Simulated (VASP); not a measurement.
Runs of VASP 6.6.1 on Mn. The structure is that of space group P6_3/mmc (No. 194), or close to it. The cells are those of the table. 

```csv
task,cell,cutoff (eV),k mesh for the DOS,occupations for the DOS,gap on the mesh (eV),pressure (GPa)
single point,"a = 2.184, b = 2.184, c = 3.523 Å, angles 90.0, 90.0, 120.0°, 2 atoms",520,-,-,none,(a)
single point,"a = 2.074, b = 2.074, c = 3.335 Å, angles 90.0, 90.0, 120.0°, 2 atoms",520,-,-,none,495.3
single point,"a = 2.379, b = 2.379, c = 3.845 Å, angles 90.0, 90.0, 120.0°, 2 atoms",520,-,-,none,47.5
single point,"a = 2.286, b = 2.286, c = 3.691 Å, angles 90.0, 90.0, 120.0°, 2 atoms",520,-,-,none,120.5
relaxation of cell and atoms,"relaxed from a = 2.506, b = 2.506, c = 4.060 Å, angles 90.0, 90.0, 120.0°, 2 atoms",600,-,-,none,0.1
```

Alike in all rows: level PBE; potentials or basis VASP PAW PBE potentials, release 64 (Mn_pv); no spin polarisation; k mesh 17 × 17 × 9; smearing fermi-dirac 0.05 eV.

Q: Fill in the values left out.

A: (a) 251.5.

Caveats: the run has no spin polarisation.

A gap of «none» marks levels without a gap at the run's occupations.

Wall times with 2 atoms in the input: PBE single point (4 runs), 22 to 44 s each on one MPI rank of Intel Xeon 6975P-C; PBE cell relaxation, 1.8 min on one MPI rank of Intel Xeon Platinum 8488C (Sapphire Rapids). Launch command: `mpirun -np 1 vasp_std > vasp.out`. Each time covers all that its run computed. The hosts were shared with other jobs, which can slow a run.
